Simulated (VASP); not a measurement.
# TaAs in VASP: settings compared, part 2 of 3

VASP 6.6.1.

### 4 Single point, PBEsol-based global hybrid with 25 % exact exchange

POSCAR

```
TaAs
1.0
   -1.7218133622      1.7218133622      5.8679415361
    1.7218133622     -1.7218133622      5.8679415361
    1.7218133622      1.7218133622     -5.8679415361
Ta As
2 2
Direct
    0.4999673000      0.4999673000      0.0000000000
    0.2499673000      0.7499673000      0.5000000000
    0.0826321200      0.0826321200      0.0000000000
    0.8326321200      0.3326321200      0.5000000000
```

INCAR.step1

```
SYSTEM = TaAs
  ALGO = Normal
  EDIFF = 1E-5
  ENCUT = 450
  GGA = PE
  GGA_COMPAT = .FALSE.
  ISIF = 2
  ISMEAR = -1
  KPAR = 8
  LASPH = .TRUE.
  LCHARG = .FALSE.
  LREAL = .FALSE.
  LWAVE = .TRUE.
  NBANDS = 24
  NELM = 120
  PREC = Accurate
  SIGMA = 0.05
```

INCAR.step2

```
SYSTEM = TaAs
  AEXX = 0.25
  ALGO = Normal
  EDIFF = 1E-6
  ENCUT = 450
  GGA = PS
  GGA_COMPAT = .FALSE.
  ISIF = 2
  ISMEAR = -1
  ISTART = 1
  KPAR = 8
  LASPH = .TRUE.
  LCHARG = .FALSE.
  LHFCALC = .TRUE.
  LREAL = .FALSE.
  LWAVE = .FALSE.
  NBANDS = 24
  NELM = 120
  PREC = Accurate
  PRECFOCK = Normal
  SIGMA = 0.05
```

KPOINTS

```
k-points
0
G
  6 6 6
  0 0 0
```

Potentials or basis: VASP PAW PBE potentials, release 64 (Ta_pv, As).

Run with:

```bash
cat potpaw_PBE.64/Ta_pv/POTCAR potpaw_PBE.64/As/POTCAR > POTCAR
cp INCAR.step1 INCAR
mpirun -np 8 vasp_std > vasp.out
cp INCAR.step2 INCAR
mpirun -np 8 vasp_std > vasp.out
```

OUTCAR:

```text
SYSTEM = TaAs
   AEXX = 0.25
   EDIFF = 1E-6
   ENCUT = 450
   GGA = PS
   ISIF = 2
   ISMEAR = -1
   ISTART = 1
   LASPH = .TRUE.
   LHFCALC = .TRUE.
   LREAL = .FALSE.
   NELM = 120
   PREC = Accurate
   PRECFOCK = Normal

 ion  position               nearest neighbor table
   1  0.500  0.500  0.000-   4 2.61   4 2.61   3 2.62   3 2.62   3 2.62   3 2.62   2 3.40   2 3.40
                             2 3.40   2 3.40
   2  0.250  0.750  0.500-   3 2.61   3 2.61   4 2.62   4 2.62   4 2.62   4 2.62   1 3.40   1 3.40
                             1 3.40   1 3.40
   3  0.083  0.083  0.000-   2 2.61   2 2.61   1 2.62   1 2.62   1 2.62   1 2.62
   4  0.833  0.333  0.500-   1 2.61   1 2.61   2 2.62   2 2.62   2 2.62   2 2.62

  LATTYP: Found a body centered tetragonal cell.
 ALAT       =     3.4436267244
 C/A-ratio  =     3.4080009279

  Lattice vectors:

 A1 = (  -1.7218133622,   1.7218133622,   5.8679415361)
 A2 = (   1.7218133622,  -1.7218133622,   5.8679415361)
 A3 = (   1.7218133622,   1.7218133622,  -5.8679415361)

Analysis of symmetry for initial positions (statically):
=====================================================================
[... 187 lines left out ...]

 val. band max:        6.6348075099   @ k =  -0.1667   0.5000   0.1667
 cond. band min:       7.1567695503   @ k =  -0.1667   0.5000   0.1667
 fundamental gap:      0.5219620404
 Fermi energy:         6.8825309784

 k-point     1 :       0.0000    0.0000    0.0000
  band No.  band energies     occupation
      1     -31.2620      2.00000
      2     -31.1677      2.00000
      3     -31.1677      2.00000
      4     -31.0151      2.00000
      5     -31.0151      2.00000
      6     -30.9582      2.00000
[... 637 lines left out ...]
     23      11.2972      0.00000
     24      13.2373      0.00000

 [... further k-points ...]

------------------------ aborting loop because EDIFF is reached ----------------------------------------

  FORCE on cell =-STRESS in cart. coord.  units (eV):
  Direction    XX          YY          ZZ          XY          YZ          ZX
  --------------------------------------------------------------------------------------
  -------------------------------------------------------------------------------------
  Total       -3.2216477     -3.2216477     -2.9348361      0.0000000      0.0000000      0.0000000
  in kB      -74.1772476    -74.1772476    -67.5735154      0.0000000      0.0000000      0.0000000
  external PRESSURE =     -71.9760035 kB  Pullay stress =       0.0000000 kB

 VOLUME and BASIS-vectors are now :
 -----------------------------------------------------------------------------
  energy-cutoff  :      450.00
  volume of cell :       69.59
      direct lattice vectors                 reciprocal lattice vectors
    -1.721813362  1.721813362  5.867941536     0.000000000  0.290391520  0.085208756
     1.721813362 -1.721813362  5.867941536     0.290391520  0.000000000  0.085208756
     1.721813362  1.721813362 -5.867941536     0.290391520  0.290391520  0.000000000

 POSITION                                       TOTAL-FORCE (eV/Angst)
 -----------------------------------------------------------------------------------
      0.00000      0.00000      5.86756        -0.000000     -0.000000      0.027088
      1.72181      0.00000      2.93359        -0.000000     -0.000000      0.027088
      0.00000      0.00000      0.96976         0.000000      0.000000     -0.027088
      0.00000      1.72181      3.90373         0.000000      0.000000     -0.027088
 -----------------------------------------------------------------------------------
    total drift:                                0.000000      0.000000      0.000083

  FREE ENERGIE OF THE ION-ELECTRON SYSTEM (eV)
  ---------------------------------------------------
  free  energy   TOTEN  =       -46.2065996566 eV

  energy  without entropy=      -46.2062672373  energy(sigma->0) =      -46.20643345
```

OUTCAR.step1:

```text
SYSTEM = TaAs
   EDIFF = 1E-5
   ENCUT = 450
   GGA = PE
   ISIF = 2
   ISMEAR = -1
   LASPH = .TRUE.
[... 881 lines left out ...]
      1.72181      0.00000      2.93359         0.000000      0.000000      0.034535
      0.00000      0.00000      0.96976         0.000000     -0.000000     -0.034535
      0.00000      1.72181      3.90373        -0.000000      0.000000     -0.034535
 -----------------------------------------------------------------------------------
    total drift:                                0.000000      0.000000     -0.000142

  FREE ENERGIE OF THE ION-ELECTRON SYSTEM (eV)
  ---------------------------------------------------
  free  energy   TOTEN  =       -35.0852771680 eV

  energy  without entropy=      -35.0789880782  energy(sigma->0) =      -35.08213262
```

Wall time 1.6 h (8 MPI ranks of Intel Xeon 6975P-C (Granite Rapids), shared host); peak memory 0.37 GiB.

Results:

```
Free energy            : -46.2066 eV
Pressure               : -7.2 GPa
Largest force          : 0.027 eV/Å
Band gap on the k mesh : 0.52 eV
```

Forces in eV/Å, atoms in the order of the input:
```
Ta   0.000  0.000  0.027
Ta   0.000  0.000  0.027
As   0.000  0.000 -0.027
As   0.000  0.000 -0.027
```

Caveat: the cell stands under tension; the PAW data sets were made with another functional, which shifts forces and pressure a little; spin-orbit coupling is left out, which moves the levels of the heavy elements.

(Part 2 of 3 ends here.)

The gap in the log of VASP goes by the Fermi energy; the results here count the filled bands.